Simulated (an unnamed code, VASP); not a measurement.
# NaCl: VASP beside the unnamed code

```
CELL_PARAMETERS angstrom
0.00000 2.79406 2.79406
2.79406 0.00000 2.79406
2.79406 2.79406 0.00000
ATOMIC_POSITIONS crystal
Cl 0.50000 0.50000 0.50000
Na 0.00000 0.00000 0.00000
```

Alike in both runs: functional PBEsol-based screened hybrid with a share of 0.25 of exact exchange and HFSCREEN = 0.207; k mesh 4 × 4 × 4; occupations fermi-dirac, width 0.05 eV; no spin polarisation.

|  | VASP | unnamed code |
| --- | --- | --- |
| version | VASP 6.6.1 | unnamed code |
| potentials or method | VASP PAW PBE potentials, release 64 (Cl, Na_pv) | unnamed-code PAW |
| plane-wave cutoff (eV) | 520 | 420 |
| valence electrons in the cell | 14 | 16 |
| task | single point | band structure |

The unnamed code gave:

| Item | Value |
| --- | --- |
| gap on the k mesh at the Fermi level (eV) | 6.44 |
| least direct gap on the mesh (eV) | 6.44 |
| pressure (GPa) | -0.1 |

**Question.** Estimate VASP's values.

**Answer.** gap on the k mesh at the Fermi level (eV): 6.43; least direct gap on the mesh (eV): 6.43; pressure (GPa): 0.0.

VASP's potentials were made for PBE, not for PBEsol-based screened hybrid. The functional is the same, so the differences come from potentials, cutoffs and numerics. VASP's potentials hold 14 valence electrons a cell and the unnamed code's 16, so a difference there can come from the potentials and not from the codes.

The k mesh is coarse, so the values compare programs but aren't converged.

Time and hardware:

|  | VASP | unnamed code |
| --- | --- | --- |
| wall time | not given | 44 s |
| run on | 1 core | 2 threads |
| processor | Intel Xeon Platinum 8259CL (Skylake/Cascade Lake) | Arm Neoverse V2 |
| launch command | `mpirun -np 1 vasp_std > vasp.out` | `dft run input.yaml --threads 2 --pin off --max-ram 5632MiB --backend cpu --events-out ev --progress --plain --runs-dir out` |

Each time is that of a single run on a shared host, so it is rough. A run may also have computed things that aren't shown. The unnamed code was a development build.
